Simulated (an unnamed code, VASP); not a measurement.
# Mo in VASP and in the unnamed code

```xyz
1
Lattice="-1.5838 1.5838 1.5838 1.5838 -1.5838 1.5838 1.5838 1.5838 -1.5838" Properties=species:S:1:pos:R:3 pbc="T T T"
Mo    0.0000    0.0000    0.0000
```

Alike in both runs: task relaxation of cell and atoms; functional r2SCAN; k mesh 18 × 18 × 18; occupations gaussian, width 0.1 eV; no spin polarisation.

|  | VASP | unnamed code |
| --- | --- | --- |
| version | VASP 6.6.1 | unnamed code |
| potentials or method | VASP PAW PBE potentials, release 64 (Mo_sv) | scalar-relativistic, plane waves, PAW |
| plane-wave cutoff (eV) | 600 | 500 |
| valence electrons in the cell | 14 | 14 |

|  | VASP | unnamed code | unnamed code less VASP |
| --- | --- | --- | --- |
| gap on the k mesh at the Fermi level, each at its own relaxed structure (eV) | none | none | - |
| relaxed volume (Å³/atom) | 15.70 | 15.64 | -0.057 |
| relaxed length of the cell vector where the two differ most in proportion (Å) | 2.732 | 2.729 | -0.0033 |

VASP's potentials were made for PBE, not for r2SCAN. A gap of «none» marks a metal or a gap that the smearing closes.

How long it took:

- unnamed code: 4.5 s of wall time on 2 threads of an AMD EPYC 9R45 (Zen 5), started by `dft run input.yaml --threads 2 --pin off --max-ram 5120MiB --backend cpu --events-out ev --progress --plain --runs-dir out`.

Each run was timed once on a host shared with other jobs, which can slow it. The unnamed code's time covers its whole relaxation, of 5 steps. The unnamed code was a development build.
